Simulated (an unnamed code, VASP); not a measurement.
## W3N4: VASP beside the unnamed code

```xyz
7
Lattice="4.1802 0.0000 0.0000 0.0000 4.1802 0.0000 0.0000 0.0000 4.1802" Properties=species:S:1:pos:R:3 pbc="T T T"
W     2.0901    2.0901    0.0000
W     0.0000    2.0901    2.0901
W     2.0901    0.0000    2.0901
N     2.0901    2.0901    2.0901
N     2.0901    0.0000    0.0000
N     0.0000    2.0901    0.0000
N     0.0000    0.0000    2.0901
```

Alike in both runs: task single point; functional PBEsol; k mesh 10 × 10 × 10; occupations gaussian, width 0.15 eV; no spin polarisation.

|  | VASP | unnamed code |
| --- | --- | --- |
| version | VASP 6.6.1 | unnamed code |
| potentials or method | VASP PAW PBE potentials, release 64 (W_sv, N) | scalar-relativistic, plane waves, PAW |
| plane-wave cutoff (eV) | 520 | 520 |
| valence electrons in the cell | 62 | 62 |

The unnamed code gave:

```
gap on the k mesh at the Fermi level (eV) : none
pressure (GPa)                            : -0.2
```

Problem. Which values does VASP return?

Solution. gap on the k mesh at the Fermi level (eV): none; pressure (GPa): 1.3.

VASP's potentials were made for PBE, not for PBEsol, and the unnamed code warns of the same on its side. A gap of «none» marks a metal or a gap that the smearing closes. With one functional, cell and mesh, what is left measures potentials, basis and numerics.

Spin-orbit coupling is off throughout.

Cost of the runs:

|  | VASP | unnamed code |
| --- | --- | --- |
| wall time | not given | 6.3 s |
| run on | 1 core | 4 threads |
| processor | Intel Xeon 6975P-C (Granite Rapids) | Arm Neoverse N1 |
| launch command | `mpirun -np 1 vasp_std > vasp.out` | `dft run input.yaml --threads 4 --pin off --max-ram 8192MiB --backend cpu --events-out ev --progress --plain --runs-dir out` |

Each run was timed once on a host shared with other jobs, which can slow it. A time includes anything else that the run computed. The unnamed code was a development build. These times show the scale of the cost.
